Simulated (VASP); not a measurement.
# TiO2 (P1) in VASP: notebook

The runs below take TiO2 through single point, with PBE, r2SCAN.

Program: VASP 6.6.1. These are calculated values, not measurements. Logs are shortened: lines on timing, memory, paths and dates and some standing lists are left out, and cuts for length are marked.

## (1) The cell of the first run

The typed cell holds 9 atoms: a = 2.968 Å, b = 4.708 Å, c = 7.241 Å, α = 88.08°, β = 78.18°, γ = 90.00°.

## (2) Single point, PBE

Contents of INCAR:

```
SYSTEM = TiO2
PREC = Accurate ; ENCUT = 520
EDIFF = 1E-7 ; ISMEAR = 0
SIGMA = 0.013000000000000001 ; LREAL = .FALSE.
LASPH = .TRUE. ; NELM = 100
ALGO = Normal ; ISIF = 2
LWAVE = .FALSE. ; LCHARG = .TRUE.
GGA = PE ; LELF = .TRUE.
LVHAR = .TRUE. ; NBANDS = 46
```

Contents of KPOINTS:

```
Automatic mesh
0
G
  9 6 4
  0 0 0
```

Contents of POSCAR:

```
TiO2
1.0
    2.9682645463      0.0000000000      0.0000000000
    0.0002080834      4.7076067549      0.0000000000
    1.4835696211      0.2423534620      7.0834647979
Ti O
3 6
Direct
    0.0033718700      0.0003888100      0.0007031900
    0.3446402100      0.4802596500      0.3169598700
    0.6617081400      0.5204743600      0.6844963600
    0.4400381600      0.1854376900      0.1285388000
    0.7779263400      0.2977287500      0.4518780700
    0.1012362400      0.3089534200      0.8062432200
    0.9064972100      0.6918369900      0.1951715700
    0.2294071500      0.7030072800      0.5495147300
    0.5680256700      0.8153000600      0.8728271800
```

Potentials or basis: VASP PAW PBE potentials, release 64 (Ti_sv, O).

On the command line:

```console
$ cat potpaw_PBE.64/Ti_sv/POTCAR potpaw_PBE.64/O/POTCAR > POTCAR
$ mpirun -np 1 vasp_std > vasp.out
```

OUTCAR:

```text
SYSTEM = TiO2
   PREC = Accurate
   ENCUT = 520
   EDIFF = 1E-7
   ISMEAR = 0
   LREAL = .FALSE.
   LASPH = .TRUE.
   NELM = 100
   ISIF = 2
   GGA = PE

 ion  position               nearest neighbor table
   1  0.003  0.000  0.001-   9 1.96   4 1.96   4 1.96   9 1.96   7 1.97   6 1.97
   2  0.345  0.480  0.317-   5 1.95   5 1.95   4 1.96   7 1.97   7 1.97   8 1.98
   3  0.662  0.520  0.684-   8 1.95   8 1.95   9 1.96   6 1.97   6 1.97   5 1.98
   4  0.440  0.185  0.129-   1 1.96   2 1.96   1 1.96
   5  0.778  0.298  0.452-   2 1.95   2 1.95   3 1.98
   6  0.101  0.309  0.806-   1 1.97   3 1.97   3 1.97
   7  0.906  0.692  0.195-   2 1.97   1 1.97   2 1.97
   8  0.229  0.703  0.550-   3 1.95   3 1.95   2 1.98
   9  0.568  0.815  0.873-   1 1.96   3 1.96   1 1.96

  LATTYP: Found a triclinic cell.
 ALAT       =     7.2412145089
 B/A-ratio  =     0.4099125282
 C/A-ratio  =     0.6501128718
 COS(alpha) =     0.0000442015
 COS(beta)  =     0.0334776766
 COS(gamma) =     0.2048785627

  Lattice vectors:

 A1 = (   1.4835696211,   0.2423534620,   7.0834647979)
 A2 = (   2.9682645463,   0.0000000000,   0.0000000000)
 A3 = (   0.0002080834,   4.7076067549,   0.0000000000)

Analysis of symmetry for initial positions (statically):
=====================================================================
 Subroutine PRICEL returns:
 Original cell was already a primitive cell.

 Routine SETGRP: Setting up the symmetry group for a
 triclinic supercell.

 Subroutine GETGRP returns: Found  1 space group operations
 (whereof  1 operations were pure point group operations)
 out of a pool of  2 trial point group operations.

The static configuration has the point symmetry C_1 .

Analysis of symmetry for dynamics (positions and initial velocities):
=====================================================================
 Subroutine PRICEL returns:
 Original cell was already a primitive cell.

 Routine SETGRP: Setting up the symmetry group for a
 triclinic supercell.

 Subroutine GETGRP returns: Found  1 space group operations
 (whereof  1 operations were pure point group operations)
 out of a pool of  2 trial point group operations.

The dynamic configuration has the point symmetry C_1 .

 Subroutine INISYM returns: Found  1 space group operations
 (whereof  1 operations are pure point group operations),
 and found     1 'primitive' translations

----------------------------------------------------------------------------------------

                                     Primitive cell

[... 113 lines left out ...]
   TEBEG  =    0.0;   TEEND  =   0.0 temperature during run
   PSTRESS=    0.0 pullay stress
   NELECT =      72.0000    total number of electrons
   NUPDOWN=      -1.0000    fix difference up-down
   EMIN   =  10.00;   EMAX   =-10.00  energy-range for DOS
   EFERMI =   0.00;   METHOD = LEGACY
   ISMEAR =     0;   SIGMA  =   0.01  broadening in eV -4-tet -1-fermi 0-gaus
   EFERMI_NEDOS =   21; number of points for ismear=-14 and -15
   IALGO  =     38    algorithm
   IMIX   =      4    mixing-type and parameters
     AMIX     =   0.40;   BMIX     =  1.00
     AMIX_MAG =   1.60;   BMIX_MAG =  1.00
  volume/ion in A,a.u.               =      11.00        74.22
  Fermi-wavevector in a.u.,A,eV,Ry     =   1.472322  2.782285 29.493788  2.167732
  Thomas-Fermi vector in A             =   2.587351
   LORBIT       =      0    0 simple, 1 ext, 2 COOP (PROOUT), +10 PAW based schemes
   GGA     = PE    functional components
   LHFCALC =     F    Hartree Fock is set to
   AEXX    =    0.0000 exact exchange contribution
   IVDW    =     0    specifies the selected vdW correction
   LEPSILON=     F    determine dielectric tensor
   LRPA    =     F    only Hartree local field effects (RPA)
 non-spin polarized calculation
 Gauss-broadening in eV      SIGMA  =   0.01
  energy-cutoff  :      520.00
  volume of cell :       98.98
 maximum number of plane-waves:      2704
 NGX is ok and might be reduce to    24

 number of electron      71.9999996 magnetization

 Free energy of the ion-electron system (eV)
  ---------------------------------------------------
  ext. energy  EPLUGINS =         0.00000000
  ---------------------------------------------------
  free energy    TOTEN  =       -80.28335930 eV

  energy without entropy =      -80.28335930  energy(sigma->0) =      -80.28335930

 E-fermi :   3.9958     XC(G=0): -10.9927

 val. band max:        3.8965128540   @ k =   0.0000   0.0000   0.2500
 cond. band min:       6.1355812602   @ k =   0.0000   0.0000   0.0000
 fundamental gap:      2.2390684063
 Fermi energy:         3.9957831013

 k-point     1 :       0.0000    0.0000    0.0000
  band No.  band energies     occupation
      1     -52.8386      2.00000
      2     -52.6992      2.00000
      3     -52.6657      2.00000
      4     -29.1206      2.00000
      5     -29.1156      2.00000
      6     -29.0487      2.00000
[... 1165 lines left out ...]
     45       8.0414      0.00000
     46       9.7172      0.00000

 [... further k-points ...]

------------------------ aborting loop because EDIFF is reached ----------------------------------------

  FORCE on cell =-STRESS in cart. coord.  units (eV):
  Direction    XX          YY          ZZ          XY          YZ          ZX
  --------------------------------------------------------------------------------------
  -------------------------------------------------------------------------------------
  Total        2.5596197      2.8216270      2.6896040     -0.0105437     -0.0676994      0.0050368
  in kB       41.4321524     45.6732235     43.5361880     -0.1706694     -1.0958398      0.0815296
  external PRESSURE =      43.5471880 kB  Pullay stress =       0.0000000 kB

 VOLUME and BASIS-vectors are now :
 -----------------------------------------------------------------------------
  energy-cutoff  :      520.00
  volume of cell :       98.98
      direct lattice vectors                 reciprocal lattice vectors
     2.968264546  0.000000000  0.000000000     0.336897195 -0.000014891 -0.070559655
     0.000208083  4.707606755  0.000000000     0.000000000  0.212422161 -0.007267806
     1.483569621  0.242353462  7.083464798     0.000000000  0.000000000  0.141173850

 POSITION                                       TOTAL-FORCE (eV/Angst)
 -----------------------------------------------------------------------------------
      0.01105      0.00200      0.00498         0.000747     -0.001819      0.002259
      1.49332      2.33769      2.24517         0.004587      0.023333      0.057872
      2.97973      2.61608      4.84861         0.001470     -0.019876     -0.061921
      1.49688      0.90412      0.91050        -0.001250      0.006119      0.042525
      2.97955      1.51110      3.20086         0.007147     -0.181391      0.026468
      1.49668      1.64983      5.71100        -0.002781     -0.053142      0.000873
      2.98042      3.30420      1.38249        -0.000760      0.051266     -0.001108
      1.49633      3.44266      3.89247        -0.004091      0.180377     -0.025205
      2.98112      4.04964      6.18264        -0.005069     -0.004867     -0.041764
 -----------------------------------------------------------------------------------
    total drift:                                0.000571     -0.000304      0.000161

  FREE ENERGIE OF THE ION-ELECTRON SYSTEM (eV)
  ---------------------------------------------------
  free  energy   TOTEN  =       -80.2833592959 eV

  energy  without entropy=      -80.2833592959  energy(sigma->0) =      -80.28335930
```

OSZICAR:

```text
N       E                     dE             d eps       ncg     rms          rms(c)
DAV:   1     0.108357147253E+04    0.10836E+04   -0.36399E+04 10120   0.184E+03
[... 11 lines left out ...]
DAV:  13    -0.802833940773E+02    0.79128E-04   -0.23655E-04 14768   0.122E-01    0.788E-02
DAV:  14    -0.802833593886E+02    0.34689E-04   -0.26978E-04 14372   0.104E-01    0.163E-02
DAV:  15    -0.802833572979E+02    0.20907E-05   -0.28719E-05 13550   0.402E-02    0.998E-03
DAV:  16    -0.802833593199E+02   -0.20220E-05   -0.15516E-05 13348   0.312E-02    0.790E-03
DAV:  17    -0.802833594028E+02   -0.82880E-07   -0.26696E-06 13760   0.132E-02    0.237E-03
DAV:  18    -0.802833592799E+02    0.12283E-06   -0.47810E-07 10876   0.527E-03    0.775E-04
DAV:  19    -0.802833592959E+02   -0.15958E-07   -0.72811E-08  6830   0.199E-03
   1 F= -.80283359E+02 E0= -.80283359E+02  d E =-.321914E-29
```

Run time: 6.6 min. Hardware: 1 thread of AMD EPYC 9R45 (Zen 5), shared host; peak memory 0.43 GiB.

What came out:

```yaml
Free_energy: -80.2834 eV
Pressure: 4.4 GPa
Largest_force: 0.183 eV/Å
Band_gap_on_the_k_mesh: 2.24 eV (least direct gap 2.30 eV)
```

Forces on the atoms (eV/Å):
```
Ti   0.001 -0.002  0.002
Ti   0.005  0.023  0.058
Ti   0.001 -0.020 -0.062
O   -0.001  0.006  0.043
O    0.007 -0.181  0.026
O   -0.003 -0.053  0.001
O   -0.001  0.051 -0.001
O   -0.004  0.180 -0.025
O   -0.005 -0.005 -0.042
```

Levels at points of the mesh, in eV from the valence-band top:
| k point | band 33 | band 34 | band 35 | band 36 | band 37 | band 38 | band 39 | band 40 |
| --- | --- | --- | --- | --- | --- | --- | --- | --- |
| (0.00, 0.00, 0.00) | -0.46 | -0.37 | -0.28 | -0.06 | 2.24 | 2.64 | 2.78 | 2.91 |
| (0.00, 0.50, 0.00) | -1.13 | -0.93 | -0.86 | -0.76 | 2.32 | 2.68 | 2.76 | 2.96 |
| (0.00, 0.00, 0.50) | -0.90 | -0.84 | -0.29 | -0.15 | 2.37 | 2.64 | 2.80 | 2.94 |
| (0.00, 0.50, 0.50) | -0.92 | -0.74 | -0.71 | -0.27 | 2.31 | 2.55 | 2.65 | 2.87 |

Caveat: the cell stands under pressure. A k mesh can miss the band edges.

## (3) Single point, PBE

Contents of INCAR:

```
SYSTEM = TiO2
ALGO = Normal
EDIFF = 1E-6
ENCUT = 520
GGA = PE
ISIF = 2
ISMEAR = 0
LASPH = .TRUE.
LCHARG = .FALSE.
LREAL = .FALSE.
LWAVE = .FALSE.
NBANDS = 46
NELM = 100
PREC = Accurate
SIGMA = 0.014
```

Contents of KPOINTS:

```
k-points
0
G
  9 6 4
  0 0 0
```

POSCAR is that of step 2.

Potentials or basis: VASP PAW PBE potentials, release 64 (Ti_sv, O).

On the command line:

```console
$ cat potpaw_PBE.64/Ti_sv/POTCAR potpaw_PBE.64/O/POTCAR > POTCAR
$ mpirun -np 1 vasp_std > vasp.out
```

Run time: 5.6 min. Hardware: 1 thread of AMD EPYC 9R45 (Zen 5), shared host; peak memory 0.43 GiB.

The run converged. Its results:

```
Free energy            : -80.2834 eV
Pressure               : 4.4 GPa
Largest force          : 0.184 eV/Å
Band gap on the k mesh : 2.24 eV (least direct gap 2.30 eV)
```

Forces on the atoms (eV/Å):
```
Ti   0.001 -0.002  0.002
Ti   0.005  0.023  0.058
Ti   0.001 -0.020 -0.062
O   -0.001  0.006  0.043
O    0.007 -0.182  0.027
O   -0.003 -0.053  0.001
O   -0.001  0.051 -0.001
O   -0.004  0.181 -0.025
O   -0.005 -0.005 -0.042
```

Stress tensor (GPa, compression positive):
```
 4.14 -0.02  0.01
-0.02  4.56 -0.11
 0.01 -0.11  4.35
```

Levels at points of the mesh, in eV from the valence-band top:
| k point | band 32 | band 33 | band 34 | band 35 | band 36 | band 37 | band 38 | band 39 | band 40 | band 41 |
| --- | --- | --- | --- | --- | --- | --- | --- | --- | --- | --- |
| (0.00, 0.00, 0.00) | -0.91 | -0.46 | -0.37 | -0.28 | -0.06 | 2.24 | 2.64 | 2.78 | 2.91 | 3.11 |
| (0.00, 0.50, 0.00) | -1.14 | -1.13 | -0.93 | -0.86 | -0.76 | 2.32 | 2.68 | 2.77 | 2.96 | 3.07 |
| (0.00, 0.00, 0.50) | -1.18 | -0.90 | -0.84 | -0.29 | -0.15 | 2.38 | 2.64 | 2.80 | 2.94 | 2.98 |
| (0.00, 0.50, 0.50) | -1.31 | -0.92 | -0.74 | -0.71 | -0.27 | 2.31 | 2.55 | 2.65 | 2.87 | 3.13 |

Caveat: the cell stands under pressure. A k mesh can miss the band edges.

## (4) Single point, r2SCAN

POSCAR is that of step 3.

Contents of INCAR.step1:

```
ALGO = Normal
EDIFF = 1E-4
ENCUT = 520
GGA = PE
ISMEAR = -1
LASPH = True
LCHARG = False
LREAL = False
LWAVE = True
NBANDS = 46
NELM = 60
PREC = Accurate
SIGMA = 0.05
```

Contents of INCAR.step2:

```
ALGO = Normal
EDIFF = 1E-6
ENCUT = 520
ISIF = 2
ISMEAR = -1
ISTART = 1
LASPH = True
LCHARG = False
LMIXTAU = True
LREAL = False
LWAVE = False
METAGGA = R2SCAN
NBANDS = 46
NELM = 60
PREC = Accurate
SIGMA = 0.05
```

Contents of KPOINTS:

```
k-points
0
Gamma
  9 6 4
```

On the command line:

```console
$ cat potpaw_PBE.64/Ti_sv/POTCAR potpaw_PBE.64/O/POTCAR > POTCAR
$ cp INCAR.step1 INCAR
$ mpirun -np 1 vasp_std > vasp.out
$ cp INCAR.step2 INCAR
$ mpirun -np 1 vasp_std > vasp.out
```

It took 21 min on 1 thread of AMD EPYC 9R45 (Zen 5), shared host; peak memory 0.44 GiB.

Results (log left out):

```
Free energy            : -104.3664 eV
Pressure               : 0.1 GPa
Largest force          : 0.045 eV/Å
Band gap on the k mesh : 2.63 eV (least direct gap 2.69 eV)
```

Forces on the atoms (eV/Å):
```
Ti   0.002 -0.002  0.001
Ti   0.007  0.006  0.025
Ti   0.003 -0.002 -0.029
O   -0.002 -0.014 -0.012
O    0.007  0.043  0.001
O   -0.003  0.002 -0.020
O   -0.002 -0.004  0.019
O   -0.005 -0.045  0.000
O   -0.006  0.015  0.014
```

Stress tensor (GPa, compression positive):
```
 0.16 -0.02  0.01
-0.02  0.00 -0.05
 0.01 -0.05  0.03
```

Levels at points of the mesh, in eV from the valence-band top:
| k point | band 34 | band 35 | band 36 | band 37 | band 38 | band 39 |
| --- | --- | --- | --- | --- | --- | --- |
| (0.00, 0.00, 0.00) | -0.40 | -0.28 | -0.06 | 2.63 | 3.05 | 3.19 |
| (0.00, 0.50, 0.00) | -0.96 | -0.87 | -0.79 | 2.70 | 3.08 | 3.17 |
| (0.00, 0.00, 0.50) | -0.84 | -0.31 | -0.15 | 2.76 | 3.04 | 3.21 |
| (0.00, 0.50, 0.50) | -0.79 | -0.75 | -0.28 | 2.70 | 2.94 | 3.06 |

Caveat: the PAW data sets were made with another functional, which shifts forces and pressure a little.

## (5) Summary

```tsv
level	smearing	gap on the mesh (eV)	pressure (GPa)	largest force (eV/Å)
PBE	gaussian 0.013 eV	2.24	4.4	0.18
PBE	gaussian 0.014 eV	2.24	4.4	0.18
r2SCAN	fermi-dirac 0.05 eV	2.63	0.1	0.05
```

Alike in all rows: task single point; potentials or basis VASP PAW PBE potentials, release 64 (Ti_sv, O); no spin polarisation; cell as given; k mesh 9 × 6 × 4; cutoff (eV) 520.

On the cell as given the gap runs from 2.24 eV (PBE) to 2.63 eV (r2SCAN). The pressure there spans 0.1 GPa (r2SCAN) to 4.4 GPa (PBE); a positive pressure means that this level wants a larger cell, a negative one a smaller.

Caveats: the cell stands under pressure (at least some runs); the PAW data sets were made with another functional, which shifts forces and pressure a little (at least some runs).

Absolute energies hang on the potentials; compare differences alone.
